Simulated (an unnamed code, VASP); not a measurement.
# One calculation of AgCl, two programs

```xyz
4
Lattice="4.1066 0.0000 0.0000 -2.0533 3.5564 0.0000 0.0000 0.0000 5.9813" Properties=species:S:1:pos:R:3 pbc="T T T"
Ag    0.0000    0.0000    0.0000
Ag    0.0000    0.0000    2.9907
Cl    0.0000    2.3709    1.4953
Cl    2.0533    1.1855    4.4860
```

Change from the starting cell: epitaxial_xy strain +2.5%.

Alike in both runs: task single point; functional HSE06; k mesh 6 × 6 × 4; no spin polarisation.

|  | VASP | unnamed code |
| --- | --- | --- |
| version | VASP 6.6.1 | unnamed code |
| potentials or method | VASP PAW PBE potentials, release 64 (Ag, Cl) | plane waves, PAW |
| plane-wave cutoff (eV) | 520 | 420 |
| occupations | gaussian, width 0.01 eV | fixed |
| valence electrons in the cell | 36 | 52 |

|  | VASP | unnamed code | unnamed code less VASP |
| --- | --- | --- | --- |
| gap on the k mesh at the Fermi level (eV) | 2.35 | 2.37 | +0.018 |
| pressure (GPa) | 0.3 | 0.5 | +0.20 |
| traceless stress, the component that is largest in VASP (GPa) | 1.43 | 1.41 | -0.018 |

VASP's potentials hold 36 valence electrons a cell and the unnamed code's 52, so a difference there can come from the potentials and not from the codes. The unnamed code's warnings: stress exchange threshold loose, stress scf threshold loose.
